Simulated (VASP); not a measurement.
# Cu in VASP: relaxation of the atoms with PBE

Aim: the relaxation of the atoms of Cu with PBE.

All numbers are computed with VASP 6.6.1; they aren't measurements. Logs are shortened: lines on timing, memory, paths and dates and some standing lists are left out, and cuts for length are marked.

**1. The cell of the first run**

The cell holds a slab with vacuum, 5 atoms: a = 2.567 Å, b = 2.567 Å, c = 24.382 Å, α = 90.00°, β = 90.00°, γ = 120.00°.

**2. Relaxation of the atoms, PBE**

File INCAR:

```
SYSTEM = Cu
PREC     = Accurate       ! precision mode
ENCUT    = 520            ! plane-wave cutoff, eV
EDIFF    = 1E-6           ! SCF threshold, eV
ISMEAR   = -1             ! smearing method
SIGMA    = 0.1            ! smearing width, eV
LREAL    = .False.        ! projectors in reciprocal space
LASPH    = .True.         ! aspherical terms in the spheres
NELM     = 60             ! most SCF steps
ALGO     = Normal         ! electronic algorithm
ISIF     = 2              ! what is computed and relaxed
LWAVE    = .False.        ! write WAVECAR
LCHARG   = .False.        ! write CHGCAR
LDIPOL   = .True.       
IDIPOL   = 3            
DIPOL    = 0.5 0.5 0.500
GGA      = PE             ! functional
IBRION   = 2              ! ionic algorithm
NSW      = 32             ! ionic steps
EDIFFG   = -0.01          ! ionic threshold
```

File KPOINTS:

```
Automatic mesh
0
Gamma
  15 15 1
  0 0 0
```

File POSCAR:

```
Cu
1.0
    2.5665139635      0.0000000000      0.0000000000
   -1.2832569818      2.2226662916      0.0000000000
    0.0000000000      0.0000000000     24.3822000000
Cu
5
Direct
    0.8333333333      0.1666666667      0.3289492305
    0.1666666667      0.8333333333      0.4141867610
    0.5000000000      0.5000000000      0.4999999962
    0.8333333333      0.1666666667      0.5858132363
    0.1666666667      0.8333333333      0.6710507761
```

Potentials or basis: VASP PAW PBE potentials, release 64 (Cu).

The run is started by

```console
cat potpaw_PBE.64/Cu/POTCAR > POTCAR
mpirun -np 1 vasp_std > vasp.out
```

OUTCAR:

```text
SYSTEM = Cu
   PREC = Accurate
   ENCUT = 520
   EDIFF = 1E-6
   ISMEAR = -1
   LREAL = .False.
   LASPH = .True.
   NELM = 60
   ISIF = 2
   GGA = PE
   IBRION = 2
   NSW = 32
   EDIFFG = -0.01

 ion  position               nearest neighbor table
   1  0.833  0.167  0.329-   2 2.55   2 2.55   2 2.55
   2  0.167  0.833  0.414-   1 2.55   1 2.55   1 2.55   3 2.56   3 2.56   3 2.56
   3  0.500  0.500  0.500-   2 2.56   2 2.56   2 2.56   4 2.56   4 2.56   4 2.56
   4  0.833  0.167  0.586-   5 2.55   5 2.55   5 2.55   3 2.56   3 2.56   3 2.56
   5  0.167  0.833  0.671-   4 2.55   4 2.55   4 2.55

  LATTYP: Found a hexagonal cell.
 ALAT       =     2.5665139635
 C/A-ratio  =     9.5001236489

  Lattice vectors:

 A1 = (   2.5665139635,   0.0000000000,   0.0000000000)
 A2 = (  -1.2832569818,   2.2226662916,   0.0000000000)
 A3 = (   0.0000000000,   0.0000000000,  24.3822000000)

Analysis of symmetry for initial positions (statically):
=====================================================================
 Subroutine PRICEL returns:
 Original cell was already a primitive cell.

 Routine SETGRP: Setting up the symmetry group for a
 hexagonal supercell.

 Subroutine GETGRP returns: Found 12 space group operations
 (whereof  4 operations were pure point group operations)
 out of a pool of 24 trial point group operations.

The static configuration has the point symmetry C_2h.
 The point group associated with its full space group is D_3d.

Analysis of symmetry for dynamics (positions and initial velocities):
=====================================================================
 Subroutine PRICEL returns:
 Original cell was already a primitive cell.

 Routine SETGRP: Setting up the symmetry group for a
 hexagonal supercell.

 Subroutine GETGRP returns: Found 12 space group operations
 (whereof  4 operations were pure point group operations)
 out of a pool of 24 trial point group operations.

The dynamic configuration has the point symmetry C_2h.
 The point group associated with its full space group is D_3d.

 Subroutine INISYM returns: Found 12 space group operations
 (whereof  4 operations are pure point group operations),
 and found     1 'primitive' translations

----------------------------------------------------------------------------------------

                                     Primitive cell

  volume of cell :     139.0884
[... 107 lines left out ...]
   NUPDOWN=      -1.0000    fix difference up-down
   EMIN   =  10.00;   EMAX   =-10.00  energy-range for DOS
   EFERMI =   0.00;   METHOD = LEGACY
   ISMEAR =    -1;   SIGMA  =   0.10  broadening in eV -4-tet -1-fermi 0-gaus
   EFERMI_NEDOS =   21; number of points for ismear=-14 and -15
   IALGO  =     38    algorithm
   IMIX   =      4    mixing-type and parameters
     AMIX     =   0.40;   BMIX     =  1.00
     AMIX_MAG =   1.60;   BMIX_MAG =  1.00
  volume/ion in A,a.u.               =      27.82       187.72
  Fermi-wavevector in a.u.,A,eV,Ry     =   1.201615  2.270724 19.645172  1.443879
  Thomas-Fermi vector in A             =   2.337419
   LORBIT       =      0    0 simple, 1 ext, 2 COOP (PROOUT), +10 PAW based schemes
   GGA     = PE    functional components
   LHFCALC =     F    Hartree Fock is set to
   AEXX    =    0.0000 exact exchange contribution
   IVDW    =     0    specifies the selected vdW correction
   LEPSILON=     F    determine dielectric tensor
   LRPA    =     F    only Hartree local field effects (RPA)
 conjugate gradient relaxation of ions
 non-spin polarized calculation
  energy-cutoff  :      520.00
  volume of cell :      139.09
 maximum number of plane-waves:      3778
 NGX is ok and might be reduce to    20

--------------------------------------- Ionic step        1  -------------------------------------------

 number of electron      54.9999992 magnetization

 Free energy of the ion-electron system (eV)
  ---------------------------------------------------
  ext. energy  EPLUGINS =         0.00000000
  ---------------------------------------------------
  free energy    TOTEN  =       -17.75718966 eV

  energy without entropy =      -17.71162201  energy(sigma->0) =      -17.73440584

------------------------ aborting loop because EDIFF is reached ----------------------------------------

  FORCE on cell =-STRESS in cart. coord.  units (eV):
  Direction    XX          YY          ZZ          XY          YZ          ZX
  --------------------------------------------------------------------------------------
  -------------------------------------------------------------------------------------
  Total       -1.0005687     -1.0005687      0.1358749      0.0000000      0.0000000      0.0000000
  in kB      -11.5256844    -11.5256844      1.5651612      0.0000000      0.0000000      0.0000000
  external PRESSURE =      -7.1620692 kB  Pullay stress =       0.0000000 kB
[... 221 lines left out ...]
--------------------------------------- Ionic step        7  -------------------------------------------

 number of electron      54.9999982 magnetization

 dipolmoment           0.000000      0.000000      0.000001 electrons x Angstroem

 Free energy of the ion-electron system (eV)
  ---------------------------------------------------
  ext. energy  EPLUGINS =         0.00000000
  ---------------------------------------------------
  free energy    TOTEN  =       -17.75735322 eV

  energy without entropy =      -17.71199211  energy(sigma->0) =      -17.73467266

 E-fermi :   0.5352     XC(G=0):  -6.1879

 val. band max:        0.4601806355   @ k =   0.4667   0.0667   0.0000
 cond. band min:       0.5395206412   @ k =   0.2667   0.0667   0.0000
 fundamental gap:      0.0793400057
 Fermi energy:         0.5352314515

 k-point     1 :       0.0000    0.0000    0.0000
  band No.  band energies     occupation
      1      -8.4827      2.00000
      2      -7.5937      2.00000
      3      -6.2911      2.00000
      4      -5.0168      2.00000
      5      -4.5520      2.00000
      6      -2.6346      2.00000
[... 853 lines left out ...]
     32       6.0573      0.00000
     33       6.7500      0.00000

 [... further k-points ...]

------------------------ aborting loop because EDIFF is reached ----------------------------------------

 vacuum level on the upper side and lower side of the slab       (xc-potential included)        -0.132        -0.132

  FORCE on cell =-STRESS in cart. coord.  units (eV):
  Direction    XX          YY          ZZ          XY          YZ          ZX
  --------------------------------------------------------------------------------------
  -------------------------------------------------------------------------------------
  Total       -1.0314848     -1.0314848      0.0179513      0.0000000      0.0000000      0.0000000
  in kB      -11.8818108    -11.8818108      0.2067832      0.0000000      0.0000000      0.0000000
  external PRESSURE =      -7.8522794 kB  Pullay stress =       0.0000000 kB
[... 20 lines left out ...]
  FREE ENERGIE OF THE ION-ELECTRON SYSTEM (eV)
  ---------------------------------------------------
  free  energy   TOTEN  =       -17.7573532167 eV

  energy  without entropy=      -17.7119921055  energy(sigma->0) =      -17.73467266

 reached required accuracy - stopping structural energy minimisation

 vacuum level on the upper side and lower side of the slab         5.181         5.181
```

OSZICAR:

```text
N       E                     dE             d eps       ncg     rms          rms(c)
DAV:   1     0.465172305799E+03    0.46517E+03   -0.24456E+04  1790   0.221E+03
DAV:   2     0.226792147612E+02   -0.44249E+03   -0.43198E+03  1782   0.417E+02
DAV:   3    -0.200624577550E+02   -0.42742E+02   -0.40855E+02  1909   0.186E+02
[... 59 lines left out ...]
DAV:   2    -0.177573803330E+02   -0.28316E-03   -0.29931E-03  2581   0.556E-01    0.307E-02
DAV:   3    -0.177573724860E+02    0.78470E-05   -0.28894E-05  2377   0.804E-02    0.264E-02
DAV:   4    -0.177573615852E+02    0.10901E-04   -0.18847E-05  2617   0.192E-01    0.196E-02
DAV:   5    -0.177573535169E+02    0.80683E-05   -0.44152E-05  3282   0.236E-01    0.633E-03
DAV:   6    -0.177573532167E+02    0.30021E-06   -0.62916E-06  1857   0.108E-01
   7 F= -.17757353E+02 E0= -.17734673E+02  d E =-.746602E-04
```

Wall time 10 min (1 thread of Intel Xeon 8481C, shared host); peak memory 0.32 GiB.

What came out:

```
Free energy               : -17.7574 eV
Energy gained by relaxing : 0.0 meV/atom
Ionic steps               : 7
Band gap on the k mesh    : zero (an odd number of electrons rules out a gap without spin polarisation)
```

The path:
| step | energy change (eV) | largest force (eV/Å) | pressure (GPa) |
| --- | --- | --- | --- |
| 1 | 0.0000 | 0.0190 | -0.72 |
| 2 | 0.0000 | 0.0140 | -0.72 |
| 3 | -0.0001 | 0.0123 | -0.75 |
| 4 | 0.0000 | 0.0295 | -0.83 |
| 5 | -0.0001 | 0.0178 | -0.79 |
| 6 | -0.0001 | 0.0130 | -0.77 |
| 7 | -0.0002 | 0.0009 | -0.79 |

Final structure:
```
Cu
1.0
     2.56651    0.00000    0.00000
    -1.28326    2.22267    0.00000
     0.00000    0.00000   24.38220
Cu
5
Direct
  0.83333 0.16667 0.32860
  0.16667 0.83333 0.41403
  0.50000 0.50000 0.50000
  0.83333 0.16667 0.58597
  0.16667 0.83333 0.67140
```

Levels at points of the mesh, in eV from the Fermi level:
```tsv
k point	band 26	band 27	band 28	band 29	band 30	band 31
(0.00, 0.00, 0.00)	-1.69	-1.69	-1.63	-1.63	-0.97	-0.27
```

The gap in the log of VASP goes by the Fermi energy; the results here count the filled bands.